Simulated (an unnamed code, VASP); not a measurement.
## Two plane-wave programs on Os

```
Os
1.0
     2.51708    0.00000    0.00000
     0.00000    2.51708    0.00000
     0.00000    0.00000    2.51708
Os
1
Direct
  0.00000 0.00000 0.00000
```

Alike in both runs: task single point; functional LDA; k mesh 14 × 14 × 14; occupations fermi-dirac, width 0.1 eV; no spin polarisation.

|  | VASP | unnamed code |
| --- | --- | --- |
| version | VASP 6.6.1 | unnamed code |
| potentials or method | VASP PAW LDA potentials, release 64 (Os), cutoff 520 eV | plane waves (420 eV) with PAW, scalar-relativistic |
| valence electrons in the cell | 8 | 16 |

|  | VASP | unnamed code | unnamed code less VASP |
| --- | --- | --- | --- |
| pressure (GPa) | 0.5 | 0.5 | -0.05 |

LDA's correlation is that of Perdew and Zunger in VASP and of Perdew and Wang (1992) in the unnamed code. VASP's potentials hold 8 valence electrons a cell and the unnamed code's 16, so a difference there can come from the potentials and not from the codes.

Neither program's run includes spin-orbit coupling.

Run times:

- unnamed code: 0.78 s of wall time on 2 threads of an Intel Xeon Platinum 8488C (Sapphire Rapids).

Each run was timed once on a host shared with other jobs, which can slow it. A run may also have computed things that aren't shown. The unnamed code was a development build.
